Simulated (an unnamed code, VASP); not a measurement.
# Cr: VASP beside the unnamed code

```
CELL_PARAMETERS angstrom
-1.44195 1.42753 1.42753
1.44195 -1.45637 1.45637
1.44195 1.45637 -1.45637
ATOMIC_POSITIONS crystal
Cr 0.00000 0.00000 0.00000
```

Change from the starting cell: strain -0.0200 x Voigt [0, 0, 0, 1, 0, 0], atoms carried along.

Alike in both runs: task single point; functional PBE; k mesh 24 × 24 × 24; occupations gaussian, width 0.15 eV; no spin polarisation.

|  | VASP | unnamed code |
| --- | --- | --- |
| version | VASP 6.6.1 | unnamed code |
| potentials or method | VASP PAW PBE potentials, release 64 (Cr_pv) | scalar-relativistic, plane waves, PAW |
| plane-wave cutoff (eV) | 520 | 420 |
| valence electrons in the cell | 12 | 14 |

|  | VASP | unnamed code | unnamed code less VASP |
| --- | --- | --- | --- |
| gap on the k mesh at the Fermi level (eV) | none | none | - |
| pressure (GPa) | -9.3 | -8.9 | +0.41 |
| traceless stress, the component that is largest in VASP (GPa) | 1.77 | 1.82 | +0.043 |

A gap of «none» marks a metal or a gap that the smearing closes. VASP's potentials hold 12 valence electrons a cell and the unnamed code's 14, so a difference there can come from the potentials and not from the codes.

Time and hardware:

- unnamed code: 18 s of wall time on 1 thread of an Arm Neoverse V2, started by `dft run input.yaml --threads 1 --pin off --max-ram 2560MiB --backend cpu --events-out ev --progress --plain --runs-dir out`.

Each run was timed once on a shared host, so it is rough. A run may also have computed things that aren't shown. The unnamed code was a development build. These times show the scale of the cost.
